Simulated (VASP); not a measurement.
Set up this calculation in VASP 6.6.1, as the native input.

| Property | Result |
| --- | --- |
| Task | single point |
| Functional | PBE |
| Potentials or basis | VASP PAW PBE potentials, release 64 (Bi_d, Se) |
| Cutoff | 500 eV |
| k mesh | 3 × 3 × 3 |
| Occupations | gaussian, width 0.15 eV |
| Spin | no spin polarisation |
| Dipole correction | no |
| Further INCAR settings | ALGO = Normal; EDIFF = 1e-06; NBANDS = 39 |

The structure of Bi2Se5 lies in POSCAR:

```
Bi2Se5
1.0
    2.6605283003      1.5360567304      7.1615665674
   -2.6605283003      1.5360567304      7.1615665674
    0.0000000000     -3.0721134608      7.1615665674
Bi Se
2 5
Direct
    0.9105807776      0.9105807776      0.9105807776
    0.0894192224      0.0894192224      0.0894192224
    0.5000000000      0.5000000000      0.5000000000
    0.6232790653      0.6232790653      0.6232790653
    0.3767209347      0.3767209347      0.3767209347
    0.7802177105      0.7802177105      0.7802177105
    0.2197822895      0.2197822895      0.2197822895
```

The cell was generated, and may not be a known phase.

The input as run:

INCAR

```
SYSTEM = Bi2Se5
PREC     = Accurate       ! precision mode
ENCUT    = 500            ! plane-wave cutoff, eV
EDIFF    = 1E-6           ! SCF threshold, eV
ISMEAR   = 0              ! smearing method
SIGMA    = 0.15           ! smearing width, eV
LREAL    = .False.        ! projectors in reciprocal space
LASPH    = .True.         ! aspherical terms in the spheres
NELM     = 120            ! most SCF steps
ALGO     = Normal         ! electronic algorithm
ISIF     = 2              ! what is computed and relaxed
LWAVE    = .False.        ! write WAVECAR
LCHARG   = .False.        ! write CHGCAR
GGA      = PE             ! functional
NBANDS   = 39             ! bands
GGA_COMPAT= .False.
```

KPOINTS

```
Automatic mesh
0
Gamma
  3 3 3
  0 0 0
```

Potentials or basis: VASP PAW PBE potentials, release 64 (Bi_d, Se).

Command:

```sh
$ cat potpaw_PBE.64/Bi_d/POTCAR potpaw_PBE.64/Se/POTCAR > POTCAR
$ mpirun -np 1 vasp_std > vasp.out
```

Results of the run:

```
Pressure               : 0.2 GPa
Largest force          : 0.012 eV/Å
Band gap on the k mesh : zero (bands 30 and 31 overlap by 0.94 eV)
```

Caveat: the k points lie up to 0.46 Å⁻¹ apart, too coarse for converged energies and pressures of a metal; spin-orbit coupling is left out, which moves the levels of the heavy elements.

Wall time 74 s on 1 thread of Intel Xeon 8481C, with other jobs on the host, peak memory 0.47 GiB.
